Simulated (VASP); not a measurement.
Input of a VASP 6.6.1 run:

INCAR

```
SYSTEM = BN
PREC = Accurate ; ENCUT = 600
EDIFF = 1E-6 ; ISMEAR = 0
SIGMA = 0.05 ; LREAL = .FALSE.
LASPH = .TRUE. ; NELM = 120
ALGO = Normal ; ISIF = 2
LWAVE = .FALSE. ; LCHARG = .TRUE.
GGA = PS ; LELF = .TRUE.
LVHAR = .TRUE. ; NBANDS = 36
GGA_COMPAT = .FALSE.
```

File KPOINTS:

```
Automatic mesh
0
G
  10 10 2
  0 0 0
```

POSCAR

```
BN
1.0
    1.8026024952     -1.8026024952      0.0000000000
    1.8026024952      0.0000000000     -1.8026024952
    7.3606268553      7.2104099807      7.0601931061
B N
6 6
Direct
    0.3333333333      0.3142388889      0.2291333333
    0.6666666667      0.6614611111      0.0624666667
    0.0000000000     -0.0329833333      0.3958000000
    0.3333333333      0.2725722222      0.7291333333
    0.6666666667      0.6197944444      0.5624666667
    0.0000000000      0.9253500000      0.8958000000
    0.6666666667      0.6302111111      0.4374666667
    1.0000000000      0.9774333333      0.2708000000
    0.3333333333      0.2829888889      0.6041333333
    0.6666666667      0.5885444444      0.9374666667
    0.0000000000     -0.0642333333      0.7708000000
    0.3333333333      0.3246555556      0.1041333333
```

Potentials or basis: VASP PAW PBE potentials, release 64 (B, N).

Command:

```bash
$ cat potpaw_PBE.64/B/POTCAR potpaw_PBE.64/N/POTCAR > POTCAR
$ mpirun -np 1 vasp_std > vasp.out
```

Predict the largest force.

1.188 eV/Å.

Predict the band gap on the k mesh.

3.99 eV.

Predict the pressure.

0.4 GPa.

Stress tensor (GPa, compression positive):
```
-4.05 -2.75  0.26
-2.75  1.05  3.14
 0.26  3.14  4.35
```

Caveat: the cell differs from its parent crystal (the part above a cut slid along it); the stress differs along the axes, from -4 to 4 GPa; the PAW data sets were made with another functional, which shifts forces and pressure a little. A k mesh can miss the band edges.

The PBEsol single point behind this (12 atoms in its input) took 4.4 min on one MPI rank of virtual AMD Turin. The host was shared with other jobs.
